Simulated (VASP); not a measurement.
A run of VASP 6.6.1:

The input INCAR:

```
SYSTEM = RaS
  PREC = Accurate
  ENCUT = 520
  EDIFF = 1E-6
  ISMEAR = 0
  SIGMA = 0.05
  LREAL = .False.
  LASPH = .True.
  NELM = 100
  ALGO = Normal
  ISIF = 2
  LWAVE = .False.
  LCHARG = .True.
  GGA = PE
  LELF = .True.
  LVHAR = .True.
  NBANDS = 15
```

The input KPOINTS:

```
Automatic mesh
0
Gamma
  6 6 6
  0 0 0
```

The input POSCAR:

```
RaS
1.0
    4.2397341711      0.0000000000      0.0000000000
    0.0000000000      4.2397341711      0.0000000000
    0.0000000000      0.0000000000      4.2397341711
Ra S
1 1
Direct
    0.0000000000      0.0000000000      0.0000000000
    0.5000000000      0.5000000000      0.5000000000
```

Potentials or basis: VASP PAW PBE potentials, release 64 (Ra_sv, S).

The run is started by

```bash
$ cat potpaw_PBE.64/Ra_sv/POTCAR potpaw_PBE.64/S/POTCAR > POTCAR
$ mpirun -np 1 vasp_std > vasp.out
```

Hardware: 1 thread of Intel(R) Xeon(R) Platinum 8488C (Sapphire Rapids), on a shared host.

Q: Estimate the wall time of this run.

A: Run time: 17 s on 1 thread of Intel(R) Xeon(R) Platinum 8488C (Sapphire Rapids), with other jobs on the host, peak memory 0.19 GiB. Counts: scf iterations 13, k points 20.
